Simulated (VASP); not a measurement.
# Ir (Im-3m) in VASP: further runs

Runs on Ir. Level: LDA. Tasks: single point, relaxation of cell and atoms.

Everything below comes from runs of VASP 6.6.1. Logs are shortened: lines on timing, memory, paths and dates and some standing lists are left out, and cuts for length are marked.

## 1. The cell of the first run

It takes space group Im-3m (No. 229, cubic). Conventional cell: a = 3.060 Å, b = 3.060 Å, c = 3.060 Å, α = 90.00°, β = 90.00°, γ = 90.00°. Ir (site symmetry m-3m) has 14 Ir at 2.65 to 3.06 Å within 3.5 Å.

This isn't the form of Ir at room conditions, which is fcc.

## 2. Single point, LDA

Contents of INCAR:

```
PREC = Accurate
ENCUT = 500
EDIFF = 1E-6
ISMEAR = 0
SIGMA = 0.1
LREAL = F
LASPH = T
NELM = 120
ALGO = Normal
ISIF = 2
LWAVE = F
LCHARG = F
GGA = CA
NBANDS = 10
GGA_COMPAT = F
```

Contents of KPOINTS:

```
Automatic mesh
0
Gamma
  20 20 20
```

Contents of POSCAR:

```
Ir
1.0
   -1.5298777674      1.5298777674      1.5298777674
    1.5298777674     -1.5298777674      1.5298777674
    1.5298777674      1.5298777674     -1.5298777674
Ir
1
Direct
    0.0000000000      0.0000000000      0.0000000000
```

Potentials or basis: VASP PAW LDA potentials, release 64 (Ir).

Command:

```bash
$ cat potpaw_LDA.64/Ir/POTCAR > POTCAR
$ mpirun -np 1 vasp_std > vasp.out
```

OUTCAR:

```text
PREC = Accurate
   ENCUT = 500
   EDIFF = 1E-6
   ISMEAR = 0
   LREAL = F
   LASPH = T
   NELM = 120
   ISIF = 2
   GGA = CA

 ion  position               nearest neighbor table
   1  0.000  0.000  0.000-

  LATTYP: Found a body centered cubic cell.
 ALAT       =     3.0597555348

  Lattice vectors:

 A1 = (  -1.5298777674,   1.5298777674,   1.5298777674)
 A2 = (   1.5298777674,  -1.5298777674,   1.5298777674)
 A3 = (   1.5298777674,   1.5298777674,  -1.5298777674)

Analysis of symmetry for initial positions (statically):
=====================================================================
 Subroutine PRICEL returns:
 Original cell was already a primitive cell.

 Routine SETGRP: Setting up the symmetry group for a
 body centered cubic supercell.

 Subroutine GETGRP returns: Found 48 space group operations
 (whereof 48 operations were pure point group operations)
 out of a pool of 48 trial point group operations.

The static configuration has the point symmetry O_h .

Analysis of symmetry for dynamics (positions and initial velocities):
=====================================================================
 Subroutine PRICEL returns:
 Original cell was already a primitive cell.

 Routine SETGRP: Setting up the symmetry group for a
 body centered cubic supercell.

 Subroutine GETGRP returns: Found 48 space group operations
 (whereof 48 operations were pure point group operations)
 out of a pool of 48 trial point group operations.

The dynamic configuration has the point symmetry O_h .

 Subroutine INISYM returns: Found 48 space group operations
 (whereof 48 operations are pure point group operations),
 and found     1 'primitive' translations

----------------------------------------------------------------------------------------

                                     Primitive cell

  volume of cell :      14.3229

  direct lattice vectors                    reciprocal lattice vectors
    -1.529877767  1.529877767  1.529877767     0.000000000  0.326823496  0.326823496
     1.529877767 -1.529877767  1.529877767     0.326823496  0.000000000  0.326823496
     1.529877767  1.529877767 -1.529877767     0.326823496  0.326823496  0.000000000

  length of vectors
     2.649826023  2.649826023  2.649826023     0.462198220  0.462198220  0.462198220

  position of ions in fractional coordinates (direct lattice)
     0.000000000  0.000000000  0.000000000

  ion indices of the primitive-cell ions
[... 78 lines left out ...]
   IBRION =     -1    ionic relax: 0-MD 1-quasi-New 2-CG
   NFREE  =      0    steps in history (QN), initial steepest desc. (CG)
   ISIF   =      2    stress and relaxation
   ISYM   =      2    0-nonsym 1-usesym 2-fastsym
   POTIM  = 0.5000    time-step for ionic-motion
   TEBEG  =    0.0;   TEEND  =   0.0 temperature during run
   PSTRESS=    0.0 pullay stress
   NELECT =       9.0000    total number of electrons
   NUPDOWN=      -1.0000    fix difference up-down
   EMIN   =  10.00;   EMAX   =-10.00  energy-range for DOS
   EFERMI =   0.00;   METHOD = LEGACY
   ISMEAR =     0;   SIGMA  =   0.10  broadening in eV -4-tet -1-fermi 0-gaus
   EFERMI_NEDOS =   21; number of points for ismear=-14 and -15
   IALGO  =     38    algorithm
   IMIX   =      4    mixing-type and parameters
     AMIX     =   0.40;   BMIX     =  1.00
     AMIX_MAG =   1.60;   BMIX_MAG =  1.00
  volume/ion in A,a.u.               =      14.32        96.66
  Fermi-wavevector in a.u.,A,eV,Ry     =   1.402207  2.649788 26.751581  1.966186
  Thomas-Fermi vector in A             =   2.524992
   LORBIT       =      0    0 simple, 1 ext, 2 COOP (PROOUT), +10 PAW based schemes
   GGA     = CA    functional components
   LHFCALC =     F    Hartree Fock is set to
   AEXX    =    0.0000 exact exchange contribution
   IVDW    =     0    specifies the selected vdW correction
   LEPSILON=     F    determine dielectric tensor
   LRPA    =     F    only Hartree local field effects (RPA)
 non-spin polarized calculation
 Gauss-broadening in eV      SIGMA  =   0.10
  energy-cutoff  :      500.00
  volume of cell :       14.32
 maximum number of plane-waves:       375
   NGX =  9   NGY =  9   NGZ =  9

 number of electron       8.9999999 magnetization

 Free energy of the ion-electron system (eV)
  ---------------------------------------------------
  ext. energy  EPLUGINS =         0.00000000
  ---------------------------------------------------
  free energy    TOTEN  =        -9.64876909 eV

  energy without entropy =       -9.63399955  energy(sigma->0) =       -9.64138432

 E-fermi :   9.8643     XC(G=0): -14.0545

 val. band max:        9.8609587918   @ k =   0.4000   0.1000   0.1000
 cond. band min:       9.8670802275   @ k =   0.2500   0.2500   0.1000
 fundamental gap:      0.0061214357
 Fermi energy:         9.8643142949

 k-point     1 :       0.0000    0.0000    0.0000
  band No.  band energies     occupation
      1      -0.8781      2.00000
      2       6.1534      2.00000
      3       6.1534      2.00000
      4       6.1534      2.00000
      5       9.3073      2.00000
      6       9.3073      2.00000
      7      26.7990      0.00000
      8      26.7990      0.00000
      9      26.7990      0.00000
     10      37.9933      0.00000
[... 287 lines left out ...]
 k-point    24 :       0.2500    0.1000    0.0000
  band No.  band energies     occupation
      1       2.2912      2.00000
      2       4.9180      2.00000
      3       5.9425      2.00000
      4       8.6752      2.00000
      5       9.6917      1.98538
      6      10.1027      0.00075
      7      23.6832      0.00000
      8      25.5059      0.00000
      9      29.5452      0.00000
     10      31.4742      0.00000

 [... further k-points ...]

------------------------ aborting loop because EDIFF is reached ----------------------------------------

  FORCE on cell =-STRESS in cart. coord.  units (eV):
  Direction    XX          YY          ZZ          XY          YZ          ZX
  --------------------------------------------------------------------------------------
  -------------------------------------------------------------------------------------
  Total        0.2007826      0.2007826      0.2007826     -0.0000000      0.0000000      0.0000000
  in kB       22.4598319     22.4598319     22.4598319     -0.0000000      0.0000000      0.0000000
  external PRESSURE =      22.4598319 kB  Pullay stress =       0.0000000 kB

 VOLUME and BASIS-vectors are now :
 -----------------------------------------------------------------------------
  energy-cutoff  :      500.00
  volume of cell :       14.32
      direct lattice vectors                 reciprocal lattice vectors
    -1.529877767  1.529877767  1.529877767     0.000000000  0.326823496  0.326823496
     1.529877767 -1.529877767  1.529877767     0.326823496  0.000000000  0.326823496
     1.529877767  1.529877767 -1.529877767     0.326823496  0.326823496  0.000000000

 POSITION                                       TOTAL-FORCE (eV/Angst)
 -----------------------------------------------------------------------------------
      0.00000      0.00000      0.00000         0.000000      0.000000      0.000000
 -----------------------------------------------------------------------------------
    total drift:                                0.000000     -0.000000      0.000000

  FREE ENERGIE OF THE ION-ELECTRON SYSTEM (eV)
  ---------------------------------------------------
  free  energy   TOTEN  =        -9.6487690866 eV

  energy  without entropy=       -9.6339995544  energy(sigma->0) =       -9.64138432
```

stdout:

```text
POSCAR found type information on POSCAR Ir
 POSCAR found :  1 types and       1 ions
 scaLAPACK will be used
 LDA part: xc-table for (Slater(with rela. corr.)+CA(PZ))
 , standard interpolation
 POSCAR, INCAR and KPOINTS ok, starting setup
 FFT: planning ... GRIDC
 FFT: planning ... GRID_SOFT
 FFT: planning ... GRID
 WAVECAR not read
 entering main loop
```

It took 32 s on 1 thread of Intel Xeon 8481C, shared host; peak memory 0.15 GiB.

Results:

```yaml
Free_energy: -9.6488 eV
Pressure: 2.2 GPa
Band_gap_on_the_k_mesh: zero (an odd number of electrons rules out a gap without spin polarisation)
```

Caveat: spin-orbit coupling is left out, which moves the levels of the heavy elements.

## 3. Relaxation of cell and atoms, LDA

This run uses another cell than the first one, of 14.20 Å³/atom.

Contents of INCAR:

```
PREC     = Accurate       # precision mode
ENCUT    = 500            # plane-wave cutoff, eV
EDIFF    = 1E-7           # SCF threshold, eV
ISMEAR   = 0              # smearing method
SIGMA    = 0.1            # smearing width, eV
LREAL    = F              # projectors in reciprocal space
LASPH    = T              # aspherical terms in the spheres
NELM     = 120            # most SCF steps
ALGO     = Normal         # electronic algorithm
ISIF     = 3              # what is computed and relaxed
LWAVE    = F              # write WAVECAR
LCHARG   = F              # write CHGCAR
GGA      = CA             # functional
IBRION   = 2              # ionic algorithm
NSW      = 100            # ionic steps
EDIFFG   = -0.002         # ionic threshold
GGA_COMPAT= F            
NELMIN   = 4
```

KPOINTS is that of step 2.

Contents of POSCAR:

```
Ir
1.0
   -1.5254903019      1.5254903019      1.5254903019
    1.5254903019     -1.5254903019      1.5254903019
    1.5254903019      1.5254903019     -1.5254903019
Ir
1
Direct
    0.0000000000      0.0000000000      0.0000000000
```

Potentials or basis: VASP PAW LDA potentials, release 64 (Ir).

Command:

```bash
$ cat potpaw_LDA.64/Ir/POTCAR > POTCAR
$ mpirun -np 1 vasp_std > vasp.out
```

Wall time 46 s (1 thread of Intel Xeon (Emerald Rapids), shared host); peak memory 0.15 GiB.

It converged, with:

* Free energy: -9.6493 eV
* Relaxed volume: 14.41 Å³/atom
* Relaxed cell: a = 2.655 Å, b = 2.655 Å, c = 2.655 Å, α = 109.47°, β = 109.47°, γ = 109.47°
* Space group after relaxing (to 0.1 Å): Im-3m (No. 229)
* Energy gained by relaxing: 3.6 meV/atom
* Ionic steps: 4
* Pressure after relaxing: 0.0 GPa
* Band gap on the k mesh: zero (an odd number of electrons rules out a gap without spin polarisation)

Step by step:
| step | energy change (eV) | largest force (eV/Å) | pressure (GPa) | volume (Å³) |
| --- | --- | --- | --- | --- |
| 1 | 0.0000 | 0.0000 | 5.52 | 14.20 |
| 2 | 0.0432 | 0.0000 | -17.31 | 15.23 |
| 3 | -0.0036 | 0.0000 | -0.14 | 14.42 |
| 4 | -0.0036 | 0.0000 | -0.01 | 14.41 |

Final structure:
```
Ir
1.0
    -1.53301    1.53301    1.53301
     1.53301   -1.53301    1.53301
     1.53301    1.53301   -1.53301
Ir
1
Direct
  0.00000 0.00000 0.00000
```

Levels at points of the mesh, in eV from the Fermi level:
| k point | band 2 | band 3 | band 4 | band 5 | band 6 | band 7 |
| --- | --- | --- | --- | --- | --- | --- |
| (0.00, 0.00, 0.00) | -3.68 | -3.68 | -3.68 | -0.55 | -0.55 | 16.93 |
| (0.50, 0.00, 0.00) | -5.53 | -0.73 | -0.06 | -0.04 | 2.28 | 8.08 |
| (0.50, 0.50, 0.50) | -7.14 | 1.55 | 1.55 | 1.55 | 7.95 | 7.95 |

Caveat: spin-orbit coupling is left out, which moves the levels of the heavy elements.
